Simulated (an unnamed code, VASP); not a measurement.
**Two plane-wave programs on ZnSe**

```
CELL_PARAMETERS angstrom
0.00000 8.50140 8.50140
8.50140 0.00000 8.50140
8.50140 8.50140 0.00000
ATOMIC_POSITIONS crystal
Zn 0.00000 0.00000 0.00000
Zn 0.00000 0.00000 0.33333
Zn 0.00000 0.00000 0.66667
Zn 0.00000 0.33333 0.00000
Zn 0.00000 0.33333 0.33333
Zn 0.00000 0.33333 0.66667
Zn 0.00000 0.66667 0.00000
Zn 0.00000 0.66667 0.33333
Zn 0.00000 0.66667 0.66667
Zn 0.33333 0.00000 0.00000
Zn 0.33333 0.00000 0.33333
Zn 0.33333 0.00000 0.66667
Zn 0.33333 0.33333 0.00000
Zn 0.33333 0.33333 0.33333
Zn 0.33333 0.33333 0.66667
Zn 0.33333 0.66667 0.00000
Zn 0.33333 0.66667 0.33333
Zn 0.33333 0.66667 0.66667
Zn 0.66667 0.00000 0.00000
Zn 0.66667 0.00000 0.33333
Zn 0.66667 0.00000 0.66667
Zn 0.66667 0.33333 0.00000
Zn 0.66667 0.33333 0.33333
Zn 0.66667 0.33333 0.66667
Zn 0.66667 0.66667 0.00000
Zn 0.66667 0.66667 0.33333
Zn 0.66667 0.66667 0.66667
Se 0.08333 0.08333 0.08333
Se 0.08333 0.08333 0.41667
Se 0.08333 0.08333 0.75000
Se 0.08333 0.41667 0.08333
Se 0.08333 0.41667 0.41667
Se 0.08333 0.41667 0.75000
Se 0.08333 0.75000 0.08333
Se 0.08333 0.75000 0.41667
Se 0.08333 0.75000 0.75000
Se 0.41667 0.08333 0.08333
Se 0.41667 0.08333 0.41667
Se 0.41667 0.08333 0.75000
Se 0.41667 0.41667 0.08333
Se 0.41667 0.41667 0.41667
Se 0.41667 0.41667 0.75000
Se 0.41667 0.75000 0.08333
Se 0.41667 0.75000 0.41667
Se 0.41667 0.75000 0.75000
Se 0.75000 0.08333 0.08333
Se 0.75000 0.08333 0.41667
Se 0.75000 0.08333 0.75000
Se 0.75000 0.41667 0.08333
Se 0.75000 0.41667 0.41667
Se 0.75000 0.41667 0.75000
Se 0.75000 0.75000 0.08333
Se 0.75000 0.75000 0.41667
Se 0.75000 0.75000 0.75000
```

Alike in both runs: task single point; functional PBE; k mesh 1 × 1 × 1; occupations gaussian, width 0.05 eV; no spin polarisation.

|  | VASP | unnamed code |
| --- | --- | --- |
| version | VASP 6.6.1 | unnamed code |
| potentials or method | VASP PAW PBE potentials, release 64 (Zn, Se) | scalar-relativistic, plane waves, PAW |
| plane-wave cutoff (eV) | 520 | 420 |
| valence electrons in the cell | 486 | 756 |

|  | VASP | unnamed code | unnamed code less VASP |
| --- | --- | --- | --- |
| gap on the k mesh at the Fermi level (eV) | 1.25 | 1.25 | -0.002 |

VASP's potentials hold 486 valence electrons a cell and the unnamed code's 756, so a difference there can come from the potentials and not from the codes. The unnamed code's warnings: structure snapped to symmetry.

The k mesh is coarse, so the values compare programs but aren't converged.

Run times:

|  | VASP | unnamed code |
| --- | --- | --- |
| wall time | not given | 8.6 s |
| run on | 1 core | 8 threads |
| processor | Intel Xeon Platinum 8375C (Ice Lake) | Arm Neoverse V2 |
| launch command | `mpirun -np 1 vasp_gam > vasp.out` | `dft run input.yaml --threads 8 --pin off --max-ram 16384MiB --backend cpu --events-out ev --progress --plain --runs-dir out` |

Each run was timed once on a host shared with other jobs, which can slow it. A time includes anything else that the run computed. The unnamed code was a development build.
